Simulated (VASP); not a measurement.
Wanted: the native input for a VASP 6.6.1 run.

```yaml
Task: single point
Functional: PBE
Dispersion: D3(BJ)
Potentials_or_basis: VASP PAW PBE potentials, release 64 (S, H_h)
Cutoff: 1000 eV
k_mesh: 3 × 3 × 1
Occupations: gaussian, width 0.1 eV
Spin: no spin polarisation
Dipole_correction: yes
Further_INCAR_settings: ALGO = Normal; EDIFF = 1e-06; NBANDS = 11; NELMDL = -8
```

The structure of SH2 lies in POSCAR:

```
H2S
1.0
    8.0601468051      0.0000000000      0.0000000000
   -4.0300734025      6.9802918914      0.0000000000
    0.0000000000      0.0000000000     24.1395764426
S H
1 2
Direct
    0.3932645367      0.1591133631      0.5884732150
    0.3820635975      0.3154242074      0.5708964184
    0.5874755240      0.2661237092      0.5911535234
```

These files were run (other wordings do the same):

INCAR

```
SYSTEM = H2S
ALGO = Normal
DIPOL = 0.5 0.5 0.584
EDIFF = 1E-6
ENCUT = 1000
GGA = PE
GGA_COMPAT = .False.
IDIPOL = 3
ISIF = 2
ISMEAR = 0
IVDW = 12
LASPH = .True.
LCHARG = .False.
LDIPOL = .True.
LREAL = .False.
LWAVE = .False.
NBANDS = 11
NELM = 120
NELMDL = -8
PREC = Accurate
SIGMA = 0.1
```

KPOINTS

```
k-points
0
Gamma
  3 3 1
  0 0 0
```

Potentials or basis: VASP PAW PBE potentials, release 64 (S, H_h).

The run is started by

```console
$ cat potpaw_PBE.64/S/POTCAR potpaw_PBE.64/H_h/POTCAR > POTCAR
$ mpirun -np 1 vasp_std > vasp.out
```

It gave:

```
Largest force                   : 0.699 eV/Å
Gap between the frontier levels : 4.99 eV
Dispersion energy per atom      : -0.008 eV
```

Run time: 8.5 min on 1 thread of Intel(R) Xeon(R) Platinum 8375C CPU @ 2.90GHz (Ice Lake) (shared host), peak memory 2.6 GiB.
